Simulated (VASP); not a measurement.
Crystal: Sc2In.

```
CELL_PARAMETERS angstrom
5.04304 0.00000 0.00000
-2.52152 4.36740 0.00000
0.00000 0.00000 6.30227
ATOMIC_POSITIONS crystal
Sc 0.00000 0.00000 0.00000
Sc 0.00000 0.00000 0.50000
Sc 0.33333 0.66667 0.75000
Sc 0.66667 0.33333 0.25000
In 0.33333 0.66667 0.25000
In 0.66667 0.33333 0.75000
```

```yaml
Program: VASP 6.6.1
Task: relaxation of cell and atoms
Functional: PBEsol
Potentials_or_basis: VASP PAW PBE potentials, release 64 (Sc_sv, In_d)
Cutoff: 500 eV
k_mesh: 4 × 4 × 3
Occupations: gaussian, width 0.05 eV
Spin: no spin polarisation
```

At the start: pressure -2.4 GPa; volume 23.13 Å³/atom.

Q: Where does the relaxation end?

A: Over 3 steps the energy falls by 6.0 meV/atom and the volume is 22.35 Å³/atom (-3.4 %); space group P6_3/mmc (No. 194, to 0.1 Å) before and after.

Step by step:
| step | energy change (eV) | largest force (eV/Å) | pressure (GPa) | volume (Å³) |
| --- | --- | --- | --- | --- |
| 1 | 0.0000 | 0.0000 | -2.37 | 138.81 |
| 2 | -0.0283 | 0.0000 | 1.18 | 132.05 |
| 3 | -0.0359 | 0.0000 | 0.00 | 134.11 |

Final structure:
```
CELL_PARAMETERS angstrom
4.98247 0.00000 0.00000
-2.49123 4.31494 0.00000
0.00000 0.00000 6.23818
ATOMIC_POSITIONS crystal
Sc 0.00000 0.00000 0.00000
Sc 0.00000 0.00000 0.50000
Sc 0.33333 0.66667 0.75000
Sc 0.66667 0.33333 0.25000
In 0.33333 0.66667 0.25000
In 0.66667 0.33333 0.75000
```

Caveat: the PAW data sets were made with another functional, which shifts forces and pressure a little.

Run time: the PBEsol cell relaxation behind this (6 atoms in its input) took 2.7 min on one MPI rank of Intel Xeon 8481C. Launch command: `mpirun -np 1 vasp_std > vasp.out`. The host was shared, so the time is rough.
